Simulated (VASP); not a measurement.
C, 2 atoms in the cell. Symmetry: P6/mmm, No. 191, hexagonal system. The conventional cell has a = 2.466 Å, b = 2.466 Å, c = 4.095 Å, α = 90.00°, β = 90.00°, γ = 120.00°. Within 1.9 Å of C (site symmetry -6m2) lie 3 C at 1.42 Å. 

* Program: VASP 6.6.1
* Task: relaxation of cell and atoms
* Functional: PBE
* Potentials or basis: VASP PAW PBE potentials, release 64 (C)
* Cutoff: 600 eV
* k mesh: 24 × 24 × 14
* Occupations: gaussian, width 0.1 eV
* Spin: no spin polarisation
* Dipole correction: no
* Further INCAR settings: ALGO = Normal; EDIFF = 1e-06; IBRION = 2; EDIFFG = -0.01; NSW = 100; ISIF = 3

Potentials or basis: VASP PAW PBE potentials, release 64 (C).

Launch:

```sh
$ cat potpaw_PBE.64/C/POTCAR > POTCAR
$ mpirun -np 1 vasp_std > vasp.out
```

Hardware: 1 thread of Intel(R) Xeon(R) Platinum 8259CL CPU @ 2.50GHz (Skylake/Cascade Lake), on a shared host.

Question: Estimate the wall time of this run.

Answer: Run time: 56 s on 1 thread of Intel(R) Xeon(R) Platinum 8259CL CPU @ 2.50GHz (Skylake/Cascade Lake) (shared host), peak memory 0.2 GiB. Counts: scf iterations 11, k points 488, ion steps 1.
